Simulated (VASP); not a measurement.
Here is a VASP 6.6.1 calculation.

INCAR

```
ALGO = Normal ; EDIFF = 1E-7
EDIFFG = -0.001 ; ENCUT = 600
GGA = PE ; GGA_COMPAT = False
IBRION = 2 ; ISIF = 3
ISMEAR = 0 ; LASPH = True
LCHARG = False ; LREAL = False
LWAVE = False ; NELM = 120
NELMIN = 4 ; NSW = 80
PREC = Accurate ; SIGMA = 0.1
```

Contents of KPOINTS:

```
k-points
0
Gamma
  12 12 4
```

File POSCAR:

```
Cu5SnO2
1.0
    3.1187593515      0.0000000000      0.0000000000
   -1.5593796757      2.7009248266      0.0000000000
    0.0000000000      0.0000000000     13.3871863950
Cu Sn O
5 1 2
Direct
    0.6666666667      0.3333333333      0.7529191236
    0.3333333333      0.6666666667      0.2470808764
    0.6666666667      0.3333333333      0.3727081113
    0.0000000000      0.0000000000      0.5000000000
    0.3333333333      0.6666666667      0.6272918887
    0.0000000000      0.0000000000      0.0000000000
    0.6666666667      0.3333333333      0.9139546021
    0.3333333333      0.6666666667      0.0860453979
```

Potentials or basis: VASP PAW PBE potentials, release 64 (Cu, Sn_d, O).

Command:

```sh
$ cat potpaw_PBE.64/Cu/POTCAR potpaw_PBE.64/Sn_d/POTCAR potpaw_PBE.64/O/POTCAR > POTCAR
$ mpirun -np 1 vasp_std > vasp.out
```

(1) What does it give for the relaxed volume?

(2) Estimate the space group after relaxing (to 0.1 Å).

(3) What does it give for the relaxed cell?

## Answers

(1) 14.14 Å³/atom.

(2) P-3m1 (No. 164).

(3) a = 3.126 Å, b = 3.126 Å, c = 13.373 Å, α = 90.00°, β = 90.00°, γ = 120.00°.

Timing: the PBE cell relaxation behind this (8 atoms in its input) took 2 h (wall time) on one MPI rank of virtual AMD Turin. The host was shared with other jobs, which can slow a run.
